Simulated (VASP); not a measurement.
# W8O in VASP: single point with PBE+D3(BJ)

Aim: the single point of W8O with PBE+D3(BJ).

All numbers are computed with VASP 6.6.1; they aren't measurements. Logs are shortened: lines on timing, memory, paths and dates and some standing lists are left out, and cuts for length are marked.

## 1. The cell of the first run

The cell holds a slab with vacuum, 9 atoms: a = 5.472 Å, b = 2.736 Å, c = 25.702 Å, α = 90.00°, β = 90.00°, γ = 109.47°.

## 2. Single point, PBE+D3(BJ)

Input file INCAR:

```
SYSTEM = W8O
PREC = Accurate ; ENCUT = 520
EDIFF = 1E-6 ; ISMEAR = 0
SIGMA = 0.1 ; LREAL = .False.
LASPH = .True. ; NELM = 120
ALGO = Normal ; ISIF = 2
LWAVE = .False. ; LCHARG = .False.
LDIPOL = .True. ; IDIPOL = 3
DIPOL = 0.5 0.5 0.481 ; GGA = PE
IVDW = 12 ; NBANDS = 69
GGA_COMPAT = .False. ; NELMDL = -8
```

Input file KPOINTS:

```
Automatic mesh
0
Gamma
  6 11 1
  0 0 0
```

Input file POSCAR:

```
W8O
1.0
    5.4723966486      0.0000000000      0.0000000000
   -0.9120661081      2.5797125197      0.0000000000
    0.0000000000      0.0000000000     25.7022897296
W O
8 1
Direct
    0.2500000000      0.5000000000      0.3307098352
    0.7500000000      0.5000000000      0.3307098352
    0.5000000000      0.0000000000      0.4176319187
    0.0000000000      0.0000000000      0.4176319187
    0.7500000000      0.5000000000      0.5060074384
    0.2500000000      0.5000000000      0.5038877744
    0.0129300293      0.0058574270      0.5917118337
    0.4870699707     -0.0058574270      0.5917118337
    0.7500000000      0.5000000000      0.6373674391
```

Potentials or basis: VASP PAW PBE potentials, release 64 (W_sv, O).

Launch:

```console
> cat potpaw_PBE.64/W_sv/POTCAR potpaw_PBE.64/O/POTCAR > POTCAR
> mpirun -np 1 vasp_std > vasp.out
```

OUTCAR:

```text
SYSTEM = W8O
   PREC = Accurate
   ENCUT = 520
   EDIFF = 1E-6
   ISMEAR = 0
   LREAL = .False.
   LASPH = .True.
   NELM = 120
   ISIF = 2
   GGA = PE
   IVDW = 12
   NELMDL = -8
 IVDW          = 12

 ion  position               nearest neighbor table
   1  0.250  0.500  0.331-   3 2.74   4 2.74   2 2.74   2 2.74   4 3.16   3 3.16   2 3.16   2 3.16

   2  0.750  0.500  0.331-   4 2.74   3 2.74   1 2.74   1 2.74   4 3.16   3 3.16   1 3.16   1 3.16

   3  0.500  0.000  0.418-   6 2.72   1 2.74   2 2.74   4 2.74   4 2.74   5 2.77   6 3.15   1 3.16
                             2 3.16   4 3.16   4 3.16   5 3.19
   4  0.000  0.000  0.418-   6 2.72   1 2.74   2 2.74   3 2.74   3 2.74   5 2.77   6 3.15   2 3.16
                             1 3.16   3 3.16   3 3.16   5 3.19
   5  0.750  0.500  0.506-   6 2.74   6 2.74   8 2.74   7 2.74   4 2.77   3 2.77   6 3.16   6 3.16
                             7 3.17   8 3.17   4 3.19   3 3.19
   6  0.250  0.500  0.504-   3 2.72   4 2.72   8 2.73   7 2.73   5 2.74   5 2.74   8 3.15   7 3.15
                             3 3.15   4 3.15   5 3.16   5 3.16
   7  0.013  0.006  0.592-   9 2.01   9 2.56   8 2.61   6 2.73   5 2.74   8 2.87   8 3.06   6 3.15
                             5 3.17   8 3.26
   8  0.487  0.994  0.592-   9 2.01   9 2.56   7 2.61   6 2.73   5 2.74   7 2.87   7 3.06   6 3.15
                             5 3.17   7 3.26
   9  0.750  0.500  0.637-   7 2.01   8 2.01   8 2.56   7 2.56

  Warning from LATTYP: Monoclinic adjustment (A1->A3, A2->A1, A3->A2)!
  Warning from LATTYP: Got some problem with cell dimensions!
  Tried to take original basis but could not verify dimensions!
  LATTYP: Found a simple monoclinic cell.
 ALAT       =     2.7361983243
 B/A-ratio  =     9.3934308421
 C/A-ratio  =     1.9148542155
 COS(beta)  =    -0.1740776560

  Lattice vectors:

 A1 = (  -0.9120661081,   2.5797125197,   0.0000000000)
 A2 = (   0.0000000000,   0.0000000000, -25.7022897296)
 A3 = (  -4.5603305405,  -2.5797125197,   0.0000000000)

Analysis of symmetry for initial positions (statically):
=====================================================================
 Subroutine PRICEL returns:
 Original cell was already a primitive cell.

 Routine SETGRP: Setting up the symmetry group for a
 simple monoclinic supercell.

 Subroutine GETGRP returns: Found  2 space group operations
 (whereof  1 operations were pure point group operations)
 out of a pool of  4 trial point group operations.

The static configuration has the point symmetry C_1 .
 The point group associated with its full space group is C_2 .

Analysis of symmetry for dynamics (positions and initial velocities):
=====================================================================
 Subroutine PRICEL returns:
 Original cell was already a primitive cell.

 Routine SETGRP: Setting up the symmetry group for a
 simple monoclinic supercell.

 Subroutine GETGRP returns: Found  2 space group operations
 (whereof  1 operations were pure point group operations)
 out of a pool of  4 trial point group operations.

The dynamic configuration has the point symmetry C_1 .
 The point group associated with its full space group is C_2 .

 Subroutine INISYM returns: Found  2 space group operations
 (whereof  1 operations are pure point group operations),
 and found     1 'primitive' translations

----------------------------------------------------------------------------------------

                                     Primitive cell

  volume of cell :     362.8446

  direct lattice vectors                    reciprocal lattice vectors
     5.472396649  0.000000000  0.000000000     0.182735292  0.064606682  0.000000000
    -0.912066108  2.579712520  0.000000000     0.000000000  0.387640093  0.000000000
     0.000000000  0.000000000 25.702289730     0.000000000  0.000000000  0.038907039

  length of vectors
     5.472396649  2.736198324 25.702289730     0.193820046  0.387640093  0.038907039

  position of ions in fractional coordinates (direct lattice)
     0.250000000  0.500000000  0.330709835
     0.750000000  0.500000000  0.330709835
     0.500000000  0.000000000  0.417631919
     0.000000000  0.000000000  0.417631919
     0.750000000  0.500000000  0.506007438
     0.250000000  0.500000000  0.503887774
[... 28 lines left out ...]
     0.000000000  0.035240008  0.000000000     0.000000000  0.090909091  0.000000000
     0.000000000  0.000000000  0.038907039     0.000000000  0.000000000  1.000000000

  Length of vectors
     0.032303341  0.035240008  0.038907039

  Shift w.r.t. Gamma in fractional coordinates (k-lattice)
     0.000000000  0.000000000  0.000000000

 Subroutine IBZKPT returns following result:
 ===========================================

 Found     34 irreducible k-points:

 Following reciprocal coordinates:
            Coordinates               Weight
  0.000000  0.000000  0.000000      1.000000
  0.166667  0.000000  0.000000      2.000000
  0.333333  0.000000  0.000000      2.000000
  0.500000  0.000000  0.000000      1.000000
  0.000000  0.090909  0.000000      2.000000
  0.166667  0.090909  0.000000      2.000000
[... 16 lines left out ...]
  0.000000  0.363636  0.000000      2.000000
  0.166667  0.363636  0.000000      2.000000
 [... further k-points ...]
   k-points           NKPTS =     34   k-points in BZ     NKDIM =     34   number of bands    NBANDS=     69
   number of dos      NEDOS =    301   number of ions     NIONS =      9
   total plane-waves  NPLWV = 161280
   dimension x,y,z NGX =    42 NGY =   20 NGZ =  192
   dimension x,y,z NGXF=    84 NGYF=   40 NGZF=  384
   ions per type =               8   1
   NGX,Y,Z   is equivalent  to a cutoff of  12.76, 12.15, 12.42 a.u.
   NGXF,Y,Z  is equivalent  to a cutoff of  25.52, 24.30, 24.84 a.u.
 SYSTEM =  W8O
   PREC   = accura    normal or accurate (medium, high low for compatibility)
   ISTART =      0    job   : 0-new  1-cont  2-samecut
   ICHARG =      2    charge: 1-file 2-atom 10-const
   ISPIN  =      1    spin polarized calculation?
   LNONCOLLINEAR =      F non collinear calculations
   LSORBIT =      F    spin-orbit coupling
   LASPH  =      T    aspherical Exc in radial PAW
   ENCUT  =  520.0 eV  38.22 Ry    6.18 a.u.  10.18  5.09 47.79*2*pi/ulx,y,z
   NELM   =    120;   NELMIN=  2; NELMDL= -8     # of ELM steps
   EDIFF  = 0.1E-05   stopping-criterion for ELM
   LREAL  =      F    real-space projection
   EDIFFG = 0.1E-04   stopping-criterion for IOM
   NSW    =      0    number of steps for IOM
   IBRION =     -1    ionic relax: 0-MD 1-quasi-New 2-CG
   NFREE  =      0    steps in history (QN), initial steepest desc. (CG)
   ISIF   =      2    stress and relaxation
   ISYM   =      2    0-nonsym 1-usesym 2-fastsym
   POTIM  = 0.5000    time-step for ionic-motion
   TEBEG  =    0.0;   TEEND  =   0.0 temperature during run
   PSTRESS=    0.0 pullay stress
   NELECT =     118.0000    total number of electrons
   NUPDOWN=      -1.0000    fix difference up-down
   EMIN   =  10.00;   EMAX   =-10.00  energy-range for DOS
   EFERMI =   0.00;   METHOD = LEGACY
   ISMEAR =     0;   SIGMA  =   0.10  broadening in eV -4-tet -1-fermi 0-gaus
   EFERMI_NEDOS =   21; number of points for ismear=-14 and -15
   IALGO  =     38    algorithm
   IMIX   =      4    mixing-type and parameters
     AMIX     =   0.40;   BMIX     =  1.00
     AMIX_MAG =   1.60;   BMIX_MAG =  1.00
  volume/ion in A,a.u.               =      40.32       272.07
  Fermi-wavevector in a.u.,A,eV,Ry     =   1.125802  2.127457 17.244428  1.267430
  Thomas-Fermi vector in A             =   2.262481
   LORBIT       =      0    0 simple, 1 ext, 2 COOP (PROOUT), +10 PAW based schemes
   GGA     = PE    functional components
   LHFCALC =     F    Hartree Fock is set to
   AEXX    =    0.0000 exact exchange contribution
   IVDW    =    12    specifies the selected vdW correction
   LEPSILON=     F    determine dielectric tensor
   LRPA    =     F    only Hartree local field effects (RPA)
 non-spin polarized calculation
 Gauss-broadening in eV      SIGMA  =   0.10
  energy-cutoff  :      520.00
  volume of cell :      362.84
 maximum number of plane-waves:      9832
 NGX is ok and might be reduce to    42

 dipolmoment           0.000000      0.000000     -0.000074 electrons x Angstroem

 number of electron     118.0000017 magnetization

 dipolmoment           0.000000      0.000000      0.001715 electrons x Angstroem

 Free energy of the ion-electron system (eV)
  ---------------------------------------------------
  ext. energy  EPLUGINS =         0.00000000
  ---------------------------------------------------
  free energy    TOTEN  =      -106.43959045 eV

  energy without entropy =     -106.41885793  energy(sigma->0) =     -106.42922419

 E-fermi :   1.0674     XC(G=0):  -5.7295

 val. band max:        1.0488837864   @ k =   0.3333   0.2727   0.0000
 cond. band min:       1.0787020676   @ k =   0.5000   0.4545   0.0000
 fundamental gap:      0.0298182811
 Fermi energy:         1.0674491049

 k-point     1 :       0.0000    0.0000    0.0000
  band No.  band energies     occupation
      1     -73.5206      2.00000
      2     -73.4380      2.00000
      3     -73.1368      2.00000
      4     -73.0810      2.00000
      5     -73.0256      2.00000
      6     -73.0116      2.00000
[... 1717 lines left out ...]
     68       3.7292      0.00000
     69       3.8438      0.00000

 [... further k-points ...]

------------------------ aborting loop because EDIFF is reached ----------------------------------------

 vacuum level on the upper side and lower side of the slab       (xc-potential included)        -0.120        -0.123

 Edisp (eV)   -4.15419

 E8    (eV) :    -2.1781

  FORCE on cell =-STRESS in cart. coord.  units (eV):
  Direction    XX          YY          ZZ          XY          YZ          ZX
  --------------------------------------------------------------------------------------
  -------------------------------------------------------------------------------------
  Total      -7.28151    -6.05850    -2.02689    -0.61078     0.00000     0.00000
  in kB     -32.15226   -26.75194    -8.94992    -2.69696     0.00000     0.00000
  external pressure =      -22.62 kB  Pullay stress =        0.00 kB

 VOLUME and BASIS-vectors are now :
 -----------------------------------------------------------------------------
  energy-cutoff  :      520.00
  volume of cell :      362.84
      direct lattice vectors                 reciprocal lattice vectors
     5.472396649  0.000000000  0.000000000     0.182735292  0.064606682  0.000000000
    -0.912066108  2.579712520  0.000000000     0.000000000  0.387640093  0.000000000
     0.000000000  0.000000000 25.702289730     0.000000000  0.000000000  0.038907039

 POSITION                                       TOTAL-FORCE (eV/Angst)
 -----------------------------------------------------------------------------------
      0.91207      1.28986      8.50000         0.000000      0.000000      0.612907
      3.64826      1.28986      8.50000         0.000000      0.000000      0.450847
      2.73620      0.00000     10.73410         0.163681     -0.085223     -0.569567
      0.00000      0.00000     10.73410        -0.163681      0.085223     -0.569567
      3.64826      1.28986     13.00555         0.000000      0.000000     -0.009117
      0.91207      1.28986     12.95107         0.000000      0.000000      0.022155
      0.06542      0.01511     15.20835         0.060906      0.080926     -0.044699
      1.75872      2.56460     15.20835        -0.060906     -0.080926     -0.044699
      3.64826      1.28986     16.38180         0.000000      0.000000      0.151741
 -----------------------------------------------------------------------------------
    total drift:                                0.000000      0.000000      0.000027

  FREE ENERGIE OF THE ION-ELECTRON SYSTEM (eV)
  ---------------------------------------------------
  free  energy   TOTEN  =      -110.5937764246 eV

  energy  without entropy=     -110.5730439070  energy(sigma->0) =     -110.58341017

 vacuum level on the upper side and lower side of the slab         5.948         5.946
```

Run time: 60 min. Hardware: 1 thread of Oxide Virtual Turin-like, shared host; peak memory 0.76 GiB.

Results:

| Item | Value |
| --- | --- |
| Free energy | -110.5938 eV |
| Largest force | 0.613 eV/Å |
| Band gap on the k mesh | zero (bands 59 and 60 overlap by 1.62 eV) |
| Dispersion energy per atom | -0.462 eV |

Forces on the atoms (eV/Å):
```
W    0.000  0.000  0.613
W    0.000  0.000  0.451
W    0.164 -0.085 -0.570
W   -0.164  0.085 -0.570
W    0.000  0.000 -0.009
W    0.000  0.000  0.022
W    0.061  0.081 -0.045
W   -0.061 -0.081 -0.045
O    0.000  0.000  0.152
```

Caveat: spin-orbit coupling is left out, which moves the levels of the heavy elements.

The gap in the log of VASP goes by the Fermi energy; the results here count the filled bands.